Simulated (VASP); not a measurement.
# Si (Fd-3m) in VASP: single point with PBE

Aim: the single point of Si with PBE.

All numbers are computed with VASP 6.6.1; they aren't measurements. Logs are shortened: lines on timing, memory, paths and dates and some standing lists are left out, and cuts for length are marked.

## (1) The cell of the first run

It takes space group Fd-3m (No. 227, cubic). The conventional cell has a = 5.470 Å, b = 5.470 Å, c = 5.470 Å, α = 90.00°, β = 90.00°, γ = 90.00°. Si (site symmetry -43m) has 4 Si at 2.37 Å within 3.1 Å.

## (2) Single point, PBE

The input, INCAR:

```
SYSTEM = Si
PREC     = Accurate       ! precision mode
ENCUT    = 520            ! plane-wave cutoff, eV
EDIFF    = 1E-6           ! SCF threshold, eV
ISMEAR   = 0              ! smearing method
SIGMA    = 0.01           ! smearing width, eV
LREAL    = .FALSE.        ! projectors in reciprocal space
LASPH    = .TRUE.         ! aspherical terms in the spheres
NELM     = 60             ! most SCF steps
ALGO     = Normal         ! electronic algorithm
ISIF     = 2              ! what is computed and relaxed
LWAVE    = .FALSE.        ! write WAVECAR
LCHARG   = .TRUE.         ! write CHGCAR
GGA      = PE             ! functional
LELF     = .TRUE.         ! ELF
LVHAR    = .TRUE.       
NBANDS   = 11             ! bands
```

The input, KPOINTS:

```
Automatic mesh
0
G
  8 8 8
  0 0 0
```

The input, POSCAR:

```
Si
1.0
    0.0000000000      2.7350468812      2.7350468812
    2.7350468812      0.0000000000      2.7350468812
    2.7350468812      2.7350468812      0.0000000000
Si
2
Direct
    0.7500000000      0.7500000000      0.7500000000
    0.5000000000      0.5000000000      0.5000000000
```

Potentials or basis: VASP PAW PBE potentials, release 64 (Si).

Launch:

```console
> cat potpaw_PBE.64/Si/POTCAR > POTCAR
> mpirun -np 1 vasp_std > vasp.out
```

OUTCAR:

```text
SYSTEM = Si
   PREC = Accurate
   ENCUT = 520
   EDIFF = 1E-6
   ISMEAR = 0
   LREAL = .FALSE.
   LASPH = .TRUE.
   NELM = 60
   ISIF = 2
   GGA = PE

 ion  position               nearest neighbor table
   1  0.750  0.750  0.750-   2 2.37   2 2.37   2 2.37   2 2.37
   2  0.500  0.500  0.500-   1 2.37   1 2.37   1 2.37   1 2.37

  LATTYP: Found a face centered cubic cell.
 ALAT       =     5.4700937624

  Lattice vectors:

 A1 = (   0.0000000000,   2.7350468812,   2.7350468812)
 A2 = (   2.7350468812,   0.0000000000,   2.7350468812)
 A3 = (   2.7350468812,   2.7350468812,   0.0000000000)

Analysis of symmetry for initial positions (statically):
=====================================================================
 Subroutine PRICEL returns:
 Original cell was already a primitive cell.

 Routine SETGRP: Setting up the symmetry group for a
 face centered cubic supercell.

 Subroutine GETGRP returns: Found 48 space group operations
 (whereof 24 operations were pure point group operations)
 out of a pool of 48 trial point group operations.

The static configuration has the point symmetry T_d .
 The point group associated with its full space group is O_h .

Analysis of symmetry for dynamics (positions and initial velocities):
=====================================================================
 Subroutine PRICEL returns:
 Original cell was already a primitive cell.

 Routine SETGRP: Setting up the symmetry group for a
 face centered cubic supercell.

 Subroutine GETGRP returns: Found 48 space group operations
 (whereof 24 operations were pure point group operations)
 out of a pool of 48 trial point group operations.

The dynamic configuration has the point symmetry T_d .
 The point group associated with its full space group is O_h .

 Subroutine INISYM returns: Found 48 space group operations
 (whereof 24 operations are pure point group operations),
 and found     1 'primitive' translations

----------------------------------------------------------------------------------------

                                     Primitive cell

  volume of cell :      40.9189

  direct lattice vectors                    reciprocal lattice vectors
     0.000000000  2.735046881  2.735046881    -0.182812223  0.182812223  0.182812223
     2.735046881  0.000000000  2.735046881     0.182812223 -0.182812223  0.182812223
     2.735046881  2.735046881  0.000000000     0.182812223  0.182812223 -0.182812223

  length of vectors
     3.867940393  3.867940393  3.867940393     0.316640058  0.316640058  0.316640058

  position of ions in fractional coordinates (direct lattice)
     0.750000000  0.750000000  0.750000000
     0.500000000  0.500000000  0.500000000

  ion indices of the primitive-cell ions
   primitive index   ion index
                 1           1
                 2           2

----------------------------------------------------------------------------------------

 KPOINTS: Automatic mesh

Automatic generation of k-mesh.
 Grid dimensions read from file:
 generate k-points for:    8    8    8

 Generating k-lattice:

  Cartesian coordinates                     Fractional coordinates (reciprocal lattice)
    -0.022851528  0.022851528  0.022851528     0.125000000  0.000000000  0.000000000
     0.022851528 -0.022851528  0.022851528     0.000000000  0.125000000  0.000000000
     0.022851528  0.022851528 -0.022851528     0.000000000  0.000000000  0.125000000

  Length of vectors
     0.039580007  0.039580007  0.039580007

  Shift w.r.t. Gamma in fractional coordinates (k-lattice)
     0.000000000  0.000000000  0.000000000

 Subroutine IBZKPT returns following result:
 ===========================================

 Found     29 irreducible k-points:

 Following reciprocal coordinates:
            Coordinates               Weight
  0.000000  0.000000  0.000000      1.000000
  0.125000  0.000000  0.000000      8.000000
  0.250000  0.000000  0.000000      8.000000
  0.375000  0.000000  0.000000      8.000000
  0.500000  0.000000  0.000000      4.000000
  0.125000  0.125000  0.000000      6.000000
[... 16 lines left out ...]
  0.500000  0.250000  0.125000     48.000000
 -0.375000  0.250000  0.125000     24.000000
 [... further k-points ...]
   k-points           NKPTS =     29   k-points in BZ     NKDIM =     29   number of bands    NBANDS=     11
   number of dos      NEDOS =    301   number of ions     NIONS =      2
   total plane-waves  NPLWV =  27000
   dimension x,y,z NGX =    30 NGY =   30 NGZ =   30
   dimension x,y,z NGXF=    60 NGYF=   60 NGZF=   60
   ions per type =               2
   NGX,Y,Z   is equivalent  to a cutoff of  12.89, 12.89, 12.89 a.u.
   NGXF,Y,Z  is equivalent  to a cutoff of  25.79, 25.79, 25.79 a.u.
 SYSTEM =  Si
   PREC   = accura    normal or accurate (medium, high low for compatibility)
   ISTART =      0    job   : 0-new  1-cont  2-samecut
   ICHARG =      2    charge: 1-file 2-atom 10-const
   ISPIN  =      1    spin polarized calculation?
   LNONCOLLINEAR =      F non collinear calculations
   LSORBIT =      F    spin-orbit coupling
   LASPH  =      T    aspherical Exc in radial PAW
   ENCUT  =  520.0 eV  38.22 Ry    6.18 a.u.   7.19  7.19  7.19*2*pi/ulx,y,z
   NELM   =     60;   NELMIN=  2; NELMDL= -5     # of ELM steps
   EDIFF  = 0.1E-05   stopping-criterion for ELM
   LREAL  =      F    real-space projection
   EDIFFG = 0.1E-04   stopping-criterion for IOM
   NSW    =      0    number of steps for IOM
   IBRION =     -1    ionic relax: 0-MD 1-quasi-New 2-CG
   NFREE  =      0    steps in history (QN), initial steepest desc. (CG)
   ISIF   =      2    stress and relaxation
   ISYM   =      2    0-nonsym 1-usesym 2-fastsym
   POTIM  = 0.5000    time-step for ionic-motion
   TEBEG  =    0.0;   TEEND  =   0.0 temperature during run
   PSTRESS=    0.0 pullay stress
   NELECT =       8.0000    total number of electrons
   NUPDOWN=      -1.0000    fix difference up-down
   EMIN   =  10.00;   EMAX   =-10.00  energy-range for DOS
   EFERMI =   0.00;   METHOD = LEGACY
   ISMEAR =     0;   SIGMA  =   0.01  broadening in eV -4-tet -1-fermi 0-gaus
   EFERMI_NEDOS =   21; number of points for ismear=-14 and -15
   IALGO  =     38    algorithm
   IMIX   =      4    mixing-type and parameters
     AMIX     =   0.40;   BMIX     =  1.00
     AMIX_MAG =   1.60;   BMIX_MAG =  1.00
  volume/ion in A,a.u.               =      20.46       138.07
  Fermi-wavevector in a.u.,A,eV,Ry     =   0.950160  1.795542 12.283393  0.902804
  Thomas-Fermi vector in A             =   2.078511
   LORBIT       =      0    0 simple, 1 ext, 2 COOP (PROOUT), +10 PAW based schemes
   GGA     = PE    functional components
   LHFCALC =     F    Hartree Fock is set to
   AEXX    =    0.0000 exact exchange contribution
   IVDW    =     0    specifies the selected vdW correction
   LEPSILON=     F    determine dielectric tensor
   LRPA    =     F    only Hartree local field effects (RPA)
 non-spin polarized calculation
 Gauss-broadening in eV      SIGMA  =   0.01
  energy-cutoff  :      520.00
  volume of cell :       40.92
 maximum number of plane-waves:      1124
 NGX is ok and might be reduce to    30
   NGX = 15   NGY = 15   NGZ = 15

 number of electron       8.0000001 magnetization

 Free energy of the ion-electron system (eV)
  ---------------------------------------------------
  ext. energy  EPLUGINS =         0.00000000
  ---------------------------------------------------
  free energy    TOTEN  =       -10.84608134 eV

  energy without entropy =      -10.84608134  energy(sigma->0) =      -10.84608134

 E-fermi :   5.7220     XC(G=0):  -9.3237

 val. band max:        5.6099048833   @ k =   0.0000   0.0000   0.0000
 cond. band min:       6.2610804525   @ k =   0.3750   0.3750   0.0000
 fundamental gap:      0.6511755691
 Fermi energy:         5.7219692378

 k-point     1 :       0.0000    0.0000    0.0000
  band No.  band energies     occupation
      1      -6.1999      2.00000
      2       5.6099      2.00000
      3       5.6099      2.00000
      4       5.6099      2.00000
      5       8.1661      0.00000
      6       8.1661      0.00000
      7       8.1661      0.00000
      8       8.7353      0.00000
      9      13.3181      0.00000
     10      13.3181      0.00000
     11      13.4841      0.00000

 k-point     2 :       0.1250    0.0000    0.0000
  band No.  band energies     occupation
      1      -5.9996      2.00000
      2       4.0193      2.00000
      3       5.3277      2.00000
      4       5.3277      2.00000
      5       8.0505      0.00000
      6       8.5812      0.00000
      7       8.5812      0.00000
      8      10.1363      0.00000
      9      12.8455      0.00000
     10      12.8455      0.00000
     11      14.2594      0.00000

 k-point     3 :       0.2500    0.0000    0.0000
  band No.  band energies     occupation
      1      -5.4156      2.00000
      2       1.7249      2.00000
      3       4.8653      2.00000
      4       4.8653      2.00000
      5       7.5665      0.00000
      6       9.0991      0.00000
      7       9.0991      0.00000
      8      12.3549      0.00000
      9      12.7963      0.00000
     10      12.7963      0.00000
     11      14.5369      0.00000

 k-point     4 :       0.3750    0.0000    0.0000
  band No.  band energies     occupation
      1      -4.5417      2.00000
      2      -0.2583      2.00000
      3       4.5427      2.00000
      4       4.5427      2.00000
      5       7.2019      0.00000
      6       9.0626      0.00000
      7       9.0626      0.00000
      8      13.4453      0.00000
      9      14.1472      0.00000
     10      14.1472      0.00000
     11      15.1157      0.00000

 k-point     5 :       0.5000    0.0000    0.0000
  band No.  band energies     occupation
      1      -3.9230      2.00000
      2      -1.2555      2.00000
      3       4.4321      2.00000
      4       4.4321      2.00000
      5       7.0737      0.00000
      6       8.9592      0.00000
      7       8.9592      0.00000
      8      13.3104      0.00000
      9      16.1028      0.00000
     10      16.1028      0.00000
     11      16.7854      0.00000
[... 211 lines left out ...]
 k-point    21 :       0.5000    0.5000    0.0000
  band No.  band energies     occupation
      1      -2.1340      2.00000
      2      -2.1340      2.00000
      3       2.8176      2.00000
      4       2.8176      2.00000
      5       6.3624      0.00000
      6       6.3624      0.00000
      7      15.5399      0.00000
      8      15.5399      0.00000
      9      16.5145      0.00000
     10      16.5145      0.00000
     11      18.0496      0.00000

 k-point    22 :       0.3750    0.2500    0.1250
  band No.  band energies     occupation
      1      -4.8959      2.00000
      2       1.3424      2.00000
      3       2.9597      2.00000
      4       4.2106      2.00000
      5       8.0527      0.00000
      6       9.4342      0.00000
      7       9.8129      0.00000
      8      11.0486      0.00000
      9      13.3202      0.00000
     10      15.7104      0.00000
     11      16.5702      0.00000

 k-point    23 :       0.5000    0.2500    0.1250
  band No.  band energies     occupation
      1      -4.0271      2.00000
      2      -0.1762      2.00000
      3       2.3558      2.00000
      4       3.7236      2.00000
      5       8.4736      0.00000
      6       9.1387      0.00000
      7      10.5861      0.00000
      8      11.4862      0.00000
      9      14.5377      0.00000
     10      15.2331      0.00000
     11      17.5090      0.00000

 k-point    24 :      -0.3750    0.2500    0.1250
  band No.  band energies     occupation
      1      -3.3935      2.00000
      2      -1.0949      2.00000
      3       2.2244      2.00000
      4       3.5008      2.00000
      5       8.6320      0.00000
      6       8.7564      0.00000
      7      11.4545      0.00000
      8      12.6743      0.00000
      9      12.9140      0.00000
     10      16.1152      0.00000
     11      17.1583      0.00000

 [... further k-points ...]
[... 5 lines left out ...]
  --------------------------------------------------------------------------------------
  -------------------------------------------------------------------------------------
  Total       -0.0163182     -0.0163182     -0.0163182     -0.0000000      0.0000000      0.0000000
  in kB       -0.6389359     -0.6389359     -0.6389359     -0.0000000      0.0000000      0.0000000
  external PRESSURE =      -0.6389359 kB  Pullay stress =       0.0000000 kB

 VOLUME and BASIS-vectors are now :
 -----------------------------------------------------------------------------
  energy-cutoff  :      520.00
  volume of cell :       40.92
      direct lattice vectors                 reciprocal lattice vectors
     0.000000000  2.735046881  2.735046881    -0.182812223  0.182812223  0.182812223
     2.735046881  0.000000000  2.735046881     0.182812223 -0.182812223  0.182812223
     2.735046881  2.735046881  0.000000000     0.182812223  0.182812223 -0.182812223

 POSITION                                       TOTAL-FORCE (eV/Angst)
 -----------------------------------------------------------------------------------
      4.10257      4.10257      4.10257        -0.000000     -0.000000     -0.000000
      2.73505      2.73505      2.73505         0.000000      0.000000      0.000000
 -----------------------------------------------------------------------------------
    total drift:                                0.000000     -0.000000     -0.000000

  FREE ENERGIE OF THE ION-ELECTRON SYSTEM (eV)
  ---------------------------------------------------
  free  energy   TOTEN  =       -10.8460813372 eV

  energy  without entropy=      -10.8460813372  energy(sigma->0) =      -10.84608134
```

Run time: 7.5 s. Hardware: 1 thread of Intel Xeon 6975P-C (Granite Rapids), shared host; peak memory 0.15 GiB.

Results:

| Property | Result |
| --- | --- |
| Free energy | -10.8461 eV |
| Pressure | -0.1 GPa |
| Band gap on the k mesh | 0.65 eV, indirect (least direct gap 2.56 eV) |
